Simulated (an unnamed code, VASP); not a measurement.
**One calculation of CrO2, two programs**

```
Cr O
1.0
     1.50581    0.86938    5.27559
    -1.50581    0.86938    5.27559
     0.00000   -1.73876    5.27559
Cr O
1 2
Cartesian
  0.0000 0.0000 0.0000
  0.0000 0.0000 4.2266
  0.0000 0.0000 11.6001
```

Alike in both runs: task relaxation of cell and atoms; functional PBE; dispersion D3(BJ); k mesh 6 × 6 × 6; occupations gaussian, width 0.1 eV; collinear spin; Hubbard terms Cr d U = 3.7 eV.

|  | VASP | unnamed code |
| --- | --- | --- |
| version | VASP 6.6.1 | unnamed code |
| potentials or method | VASP PAW PBE potentials, release 64 (Cr_pv, O), cutoff 600 eV | scalar-relativistic, plane waves, PAW |
| valence electrons in the cell | 24 | 26 |

```tsv
	VASP	unnamed code	unnamed code less VASP
net moment per atom (μB)	0.67	0.67	0.000
size of the moment on the site where the two differ most (μB)	0.05	0.27	+0.227
relaxed volume (Å³/atom)	11.17	10.99	-0.181
relaxed length of the cell vector where the two differ most in proportion (Å)	4.865	4.700	-0.1655
```

Site moments also hang on the region over which each program counts them. The programs project onto different local orbitals, so the same U acts differently, and such runs can settle in different states. VASP's potentials hold 24 valence electrons a cell and the unnamed code's 26, so a difference there can come from the potentials and not from the codes. The unnamed code's warnings: filled band counts differ across k points.

Noted on VASP's run: the volume moved by over 15 %.

How long it took:

|  | VASP | unnamed code |
| --- | --- | --- |
| wall time | not given | 30 s |
| run on | 1 core | 2 threads |
| processor | virtual AMD Turin | Arm Neoverse V1 |
| launch command | `mpirun -np 1 vasp_std > vasp.out` | `dft run input.yaml --threads 2 --pin off --max-ram 5120MiB --backend cpu --events-out ev --progress --plain --runs-dir out` |

Each time is that of a single run on a shared host, so it is rough. The unnamed code's time covers its whole relaxation, of 10 steps. The unnamed code was a development build.
